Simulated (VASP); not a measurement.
# MgS (Imm2) in VASP: a series of runs

The runs below take MgS through single point, with PBEsol.

Everything below comes from runs of VASP 6.6.1. Logs are shortened: lines on timing, memory, paths and dates and some standing lists are left out, and cuts for length are marked.

## 1. The cell of the first run

The structure is orthorhombic, space group Imm2 (No. 44). The conventional cell has a = 3.980 Å, b = 4.012 Å, c = 5.628 Å, α = 90.00°, β = 90.00°, γ = 90.00°. Mg (site symmetry mm2) has 4 S at 2.44 to 2.45 Å within 3.2 Å. Within 3.2 Å of S (site symmetry mm2) lie 4 Mg at 2.44 to 2.45 Å.

## 2. Single point, PBEsol

INCAR reads:

```
PREC = Accurate
ENCUT = 600
EDIFF = 1E-6
ISMEAR = 0
SIGMA = 0.02
LREAL = F
LASPH = T
NELM = 120
ALGO = Normal
ISIF = 2
LWAVE = F
LCHARG = F
GGA = PS
NBANDS = 16
GGA_COMPAT = F
```

KPOINTS reads:

```
regular mesh
0
Gamma
  6 4 6
```

POSCAR reads:

```
MgS
1.0
    3.9798006499      0.0000000000      0.0000000000
    0.0000000000      5.6282880547      0.0000000000
    0.0000000000      0.0000000000      4.0124582939
Mg S
2 2
Direct
    0.0000000000      0.0008138376      0.0000000000
    0.5000000000      0.5008138376      0.5000000000
    0.0000000000      0.2491861624      0.5000000000
    0.5000000000      0.7491861624      0.0000000000
```

Potentials or basis: VASP PAW PBE potentials, release 64 (Mg, S).

Run with:

```sh
$ cat potpaw_PBE.64/Mg/POTCAR potpaw_PBE.64/S/POTCAR > POTCAR
$ mpirun -np 1 vasp_std > vasp.out
```

OUTCAR:

```text
PREC = Accurate
   ENCUT = 600
   EDIFF = 1E-6
   ISMEAR = 0
   LREAL = F
   LASPH = T
   NELM = 120
   ISIF = 2
   GGA = PS

 ion  position               nearest neighbor table
   1  0.000  0.001  0.000-   4 2.44   4 2.44   3 2.45   3 2.45
   2  0.500  0.501  0.500-   3 2.44   3 2.44   4 2.45   4 2.45
   3  0.000  0.249  0.500-   2 2.44   2 2.44   1 2.45   1 2.45
   4  0.500  0.749  0.000-   1 2.44   1 2.44   2 2.45   2 2.45

  LATTYP: Found a simple orthorhombic cell.
 ALAT       =     3.9798006499
 B/A-ratio  =     1.0082058492
 C/A-ratio  =     1.4142135624

  Lattice vectors:

 A1 = (  -3.9798006499,   0.0000000000,   0.0000000000)
 A2 = (   0.0000000000,   0.0000000000,   4.0124582939)
 A3 = (   0.0000000000,   5.6282880547,   0.0000000000)

Analysis of symmetry for initial positions (statically):
=====================================================================
 Subroutine PRICEL returns following result:

  LATTYP: Found a body centered orthorhombic cell.
 ALAT       =     3.9798006499
 B/A-ratio  =     1.0082058492
 C/A-ratio  =     1.4142135624

  Lattice vectors:

 A1 = (   1.9899003250,   2.8141440273,   2.0062291470)
 A2 = (  -1.9899003250,   2.8141440273,  -2.0062291470)
 A3 = (  -1.9899003249,  -2.8141440273,   2.0062291469)

   2 primitive cells build up your supercell.

 Routine SETGRP: Setting up the symmetry group for a
 simple orthorhombic supercell.

 Subroutine GETGRP returns: Found  4 space group operations
 (whereof  4 operations were pure point group operations)
 out of a pool of  8 trial point group operations.

The static configuration has the point symmetry C_2v.

Analysis of symmetry for dynamics (positions and initial velocities):
=====================================================================
 Subroutine PRICEL returns following result:

  LATTYP: Found a body centered orthorhombic cell.
 ALAT       =     3.9798006499
 B/A-ratio  =     1.0082058492
 C/A-ratio  =     1.4142135624

  Lattice vectors:

 A1 = (   1.9899003250,   2.8141440273,   2.0062291470)
 A2 = (  -1.9899003250,   2.8141440273,  -2.0062291470)
 A3 = (  -1.9899003249,  -2.8141440273,   2.0062291469)

   2 primitive cells build up your supercell.

[... 103 lines left out ...]
   LSORBIT =      F    spin-orbit coupling
   LASPH  =      T    aspherical Exc in radial PAW
   ENCUT  =  600.0 eV  44.10 Ry    6.64 a.u.   7.95 11.24  8.01*2*pi/ulx,y,z
   NELM   =    120;   NELMIN=  2; NELMDL= -5     # of ELM steps
   EDIFF  = 0.1E-05   stopping-criterion for ELM
   LREAL  =      F    real-space projection
   EDIFFG = 0.1E-04   stopping-criterion for IOM
   NSW    =      0    number of steps for IOM
   IBRION =     -1    ionic relax: 0-MD 1-quasi-New 2-CG
   NFREE  =      0    steps in history (QN), initial steepest desc. (CG)
   ISIF   =      2    stress and relaxation
   ISYM   =      2    0-nonsym 1-usesym 2-fastsym
   POTIM  = 0.5000    time-step for ionic-motion
   TEBEG  =    0.0;   TEEND  =   0.0 temperature during run
   PSTRESS=    0.0 pullay stress
   NELECT =      16.0000    total number of electrons
   NUPDOWN=      -1.0000    fix difference up-down
   EMIN   =  10.00;   EMAX   =-10.00  energy-range for DOS
   EFERMI =   0.00;   METHOD = LEGACY
   ISMEAR =     0;   SIGMA  =   0.02  broadening in eV -4-tet -1-fermi 0-gaus
   EFERMI_NEDOS =   21; number of points for ismear=-14 and -15
   IALGO  =     38    algorithm
   IMIX   =      4    mixing-type and parameters
     AMIX     =   0.40;   BMIX     =  1.00
     AMIX_MAG =   1.60;   BMIX_MAG =  1.00
  volume/ion in A,a.u.               =      22.47       151.63
  Fermi-wavevector in a.u.,A,eV,Ry     =   0.920942  1.740327 11.539557  0.848133
  Thomas-Fermi vector in A             =   2.046303
   LORBIT       =      0    0 simple, 1 ext, 2 COOP (PROOUT), +10 PAW based schemes
   GGA     = PS    functional components
   LHFCALC =     F    Hartree Fock is set to
   AEXX    =    0.0000 exact exchange contribution
   IVDW    =     0    specifies the selected vdW correction
   LEPSILON=     F    determine dielectric tensor
   LRPA    =     F    only Hartree local field effects (RPA)
 non-spin polarized calculation
 Gauss-broadening in eV      SIGMA  =   0.02
  energy-cutoff  :      600.00
  volume of cell :       89.88
 maximum number of plane-waves:      3048
 NGX is ok and might be reduce to    32

 number of electron      16.0000002 magnetization

 Free energy of the ion-electron system (eV)
  ---------------------------------------------------
  ext. energy  EPLUGINS =         0.00000000
  ---------------------------------------------------
  free energy    TOTEN  =       -17.83502404 eV

  energy without entropy =      -17.83502404  energy(sigma->0) =      -17.83502404

 E-fermi :   1.1878     XC(G=0):  -8.6141

 val. band max:        1.0830997463   @ k =   0.0000   0.0000   0.0000
 cond. band min:       4.4043300012   @ k =   0.0000   0.0000   0.0000
 fundamental gap:      3.3212302548
 Fermi energy:         1.1877512887

 k-point     1 :       0.0000    0.0000    0.0000
  band No.  band energies     occupation
      1     -10.2395      2.00000
      2      -9.2983      2.00000
      3      -1.8047      2.00000
      4      -0.0474      2.00000
      5       0.0246      2.00000
      6       1.0342      2.00000
[... 433 lines left out ...]
      3      -1.9820      2.00000
      4      -1.9820      2.00000
      5       0.1581      2.00000
      6       0.1581      2.00000
[... 8 lines left out ...]
     15       9.9651      0.00000
     16       9.9651      0.00000

 [... further k-points ...]

------------------------ aborting loop because EDIFF is reached ----------------------------------------

  FORCE on cell =-STRESS in cart. coord.  units (eV):
  Direction    XX          YY          ZZ          XY          YZ          ZX
  --------------------------------------------------------------------------------------
  -------------------------------------------------------------------------------------
  Total        0.2188988      0.1287656     -0.0362339      0.0000000      0.0000000      0.0000000
  in kB        3.9021673      2.2954210     -0.6459182      0.0000000      0.0000000      0.0000000
  external PRESSURE =       1.8505567 kB  Pullay stress =       0.0000000 kB

 VOLUME and BASIS-vectors are now :
 -----------------------------------------------------------------------------
  energy-cutoff  :      600.00
  volume of cell :       89.88
      direct lattice vectors                 reciprocal lattice vectors
     3.979800650  0.000000000  0.000000000     0.251268867  0.000000000  0.000000000
     0.000000000  5.628288055  0.000000000     0.000000000  0.177673920  0.000000000
     0.000000000  0.000000000  4.012458294     0.000000000  0.000000000  0.249223774

 POSITION                                       TOTAL-FORCE (eV/Angst)
 -----------------------------------------------------------------------------------
      0.00000      0.00458      0.00000         0.000000     -0.000056      0.000000
      1.98990      2.81872      2.00623         0.000000     -0.000056      0.000000
      0.00000      1.40249      2.00623         0.000000      0.000056      0.000000
      1.98990      4.21664      0.00000        -0.000000      0.000056      0.000000
 -----------------------------------------------------------------------------------
    total drift:                                0.000000      0.000267      0.000000

  FREE ENERGIE OF THE ION-ELECTRON SYSTEM (eV)
  ---------------------------------------------------
  free  energy   TOTEN  =       -17.8350240352 eV

  energy  without entropy=      -17.8350240352  energy(sigma->0) =      -17.83502404
```

It took 73 s on 1 thread of Intel Xeon (Emerald Rapids), shared host; peak memory 0.26 GiB.

Results:

```
Free energy            : -17.8350 eV
Pressure               : 0.2 GPa
Band gap on the k mesh : 3.32 eV
```

Stress tensor (GPa, compression positive):
```
 0.39  0.00  0.00
 0.00  0.23  0.00
 0.00  0.00 -0.06
```

Levels at points of the mesh, in eV from the valence-band top:
```
           k point  band 5  band 6  band 7  band 8  band 9  band 10  band 11  band 12
(0.00, 0.00, 0.00)   -1.06   -0.05   -0.01    0.00    3.32     3.67     5.52     7.82
(0.50, 0.00, 0.00)   -1.44   -1.44   -0.41   -0.41    6.22     6.22     6.70     6.70
(0.00, 0.50, 0.00)   -0.65   -0.65   -0.58   -0.58    5.02     5.02     6.42     6.42
(0.50, 0.50, 0.00)   -0.39   -0.39   -0.35   -0.35    4.99     4.99     7.47     7.47
(0.00, 0.00, 0.50)   -1.46   -1.46   -0.36   -0.36    6.28     6.28     6.71     6.71
(0.50, 0.00, 0.50)   -1.08   -1.08   -1.07   -1.07    3.68     3.68     5.55     5.55
(0.00, 0.50, 0.50)   -0.34   -0.34   -0.34   -0.34    5.03     5.03     7.55     7.55
(0.50, 0.50, 0.50)   -1.92   -1.92   -1.40   -1.40    5.39     5.39     7.93     7.93
```

Caveat: the PAW data sets were made with another functional, which shifts forces and pressure a little. A k mesh can miss the band edges.

## 3. Single point, PBEsol

INCAR reads:

```
ALGO = Normal
EDIFF = 1E-6
ENCUT = 600
GGA = PS
GGA_COMPAT = F
ISIF = 2
ISMEAR = 0
LASPH = T
LCHARG = F
LREAL = F
LWAVE = F
NBANDS = 16
NELM = 120
PREC = Accurate
SIGMA = 0.1
```

KPOINTS reads:

```
k-points
0
Gamma
  4 4 4
```

POSCAR reads:

```
MgS
1.0
    3.9798006499      0.0000000000      0.0000000000
    0.0000000000      5.6282880547      0.0000000000
    0.0000000000      0.0000000000      4.0164434989
Mg S
2 2
Direct
    0.0000000000      0.0000000000      0.0000000000
    0.5000000000      0.5000000000      0.5000000000
    0.0000000000      0.2500000000      0.5000000000
    0.5000000000      0.7500000000      0.0000000000
```

Potentials or basis: VASP PAW PBE potentials, release 64 (Mg, S).

Run with:

```sh
$ cat potpaw_PBE.64/Mg/POTCAR potpaw_PBE.64/S/POTCAR > POTCAR
$ mpirun -np 1 vasp_std > vasp.out
```

Run time: 26 s. Hardware: 1 thread of Intel Xeon 8481C, shared host; peak memory 0.23 GiB.

It converged, with:

```
Free energy            : -17.8242 eV
Pressure               : 0.2 GPa
Largest force          : 0.058 eV/Å
Band gap on the k mesh : 3.32 eV
```

Forces on the atoms (eV/Å):
```
Mg   0.000  0.058  0.000
Mg   0.000  0.058  0.000
S    0.000 -0.058  0.000
S    0.000 -0.058  0.000
```

Stress tensor (GPa, compression positive):
```
 0.67  0.00  0.00
 0.00  0.12  0.00
 0.00  0.00 -0.31
```

Levels at points of the mesh, in eV from the valence-band top:
| k point | band 6 | band 7 | band 8 | band 9 | band 10 | band 11 |
| --- | --- | --- | --- | --- | --- | --- |
| (0.00, 0.00, 0.00) | -0.03 | 0.00 | 0.00 | 3.32 | 3.68 | 5.52 |
| (0.50, 0.00, 0.00) | -1.43 | -0.39 | -0.39 | 6.23 | 6.23 | 6.69 |
| (0.00, 0.50, 0.00) | -0.63 | -0.58 | -0.58 | 5.03 | 5.03 | 6.43 |
| (0.50, 0.50, 0.00) | -0.37 | -0.34 | -0.34 | 4.99 | 4.99 | 7.46 |
| (0.00, 0.00, 0.50) | -1.45 | -0.36 | -0.36 | 6.28 | 6.28 | 6.72 |
| (0.50, 0.00, 0.50) | -1.06 | -1.06 | -1.06 | 3.69 | 3.69 | 5.55 |
| (0.00, 0.50, 0.50) | -0.34 | -0.33 | -0.33 | 5.03 | 5.03 | 7.55 |
| (0.50, 0.50, 0.50) | -1.91 | -1.39 | -1.39 | 5.40 | 5.40 | 7.94 |

Caveat: the PAW data sets were made with another functional, which shifts forces and pressure a little. A k mesh can miss the band edges.

## 4. Single point, PBEsol

INCAR reads:

```
SYSTEM = MgS
  ALGO = Normal
  EDIFF = 1E-6
  ENCUT = 600
  GGA = PS
  GGA_COMPAT = .False.
  ISIF = 2
  ISMEAR = 0
  LASPH = .True.
  LCHARG = .False.
  LREAL = .False.
  LWAVE = .False.
  NBANDS = 16
  NELM = 120
  PREC = Accurate
  SIGMA = 0.02
```

KPOINTS reads:

```
k-points
0
Gamma
  6 4 6
  0 0 0
```

POSCAR reads:

```
MgS
1.0
    3.9798006499      0.0000000000      0.0000000000
    0.0000000000      5.6282880547      0.0000000000
    0.0000000000      0.0000000000      4.0124582939
Mg S
2 2
Direct
    0.0000000000      0.0008138376      0.0000000000
    0.5000000000      0.5008138376      0.5000000000
    0.0000000000      0.2491861624      0.5000000000
    0.5000000000      0.7491861624      0.0000000000
```

Run with:

```sh
$ cat potpaw_PBE.64/Mg/POTCAR potpaw_PBE.64/S/POTCAR > POTCAR
$ mpirun -np 1 vasp_std > vasp.out
```

Run time: 65 s. Hardware: 1 thread of Intel Xeon 8481C, shared host; peak memory 0.26 GiB.

It converged, with:

* Free energy: -17.8350 eV
* Pressure: 0.2 GPa
* Band gap on the k mesh: 3.32 eV

Stress tensor (GPa, compression positive):
```
 0.39  0.00  0.00
 0.00  0.23  0.00
 0.00  0.00 -0.06
```

Levels at points of the mesh, in eV from the valence-band top:
```tsv
k point	band 5	band 6	band 7	band 8	band 9	band 10	band 11	band 12
(0.00, 0.00, 0.00)	-1.06	-0.05	-0.01	0.00	3.32	3.67	5.52	7.82
(0.50, 0.00, 0.00)	-1.44	-1.44	-0.41	-0.41	6.22	6.22	6.70	6.70
(0.00, 0.50, 0.00)	-0.65	-0.65	-0.58	-0.58	5.02	5.02	6.42	6.42
(0.50, 0.50, 0.00)	-0.39	-0.39	-0.35	-0.35	4.99	4.99	7.47	7.47
(0.00, 0.00, 0.50)	-1.46	-1.46	-0.36	-0.36	6.28	6.28	6.71	6.71
(0.50, 0.00, 0.50)	-1.08	-1.08	-1.07	-1.07	3.68	3.68	5.55	5.55
(0.00, 0.50, 0.50)	-0.34	-0.34	-0.34	-0.34	5.03	5.03	7.55	7.55
(0.50, 0.50, 0.50)	-1.92	-1.92	-1.40	-1.40	5.39	5.39	7.93	7.93
```

Caveat: the PAW data sets were made with another functional, which shifts forces and pressure a little. A k mesh can miss the band edges.
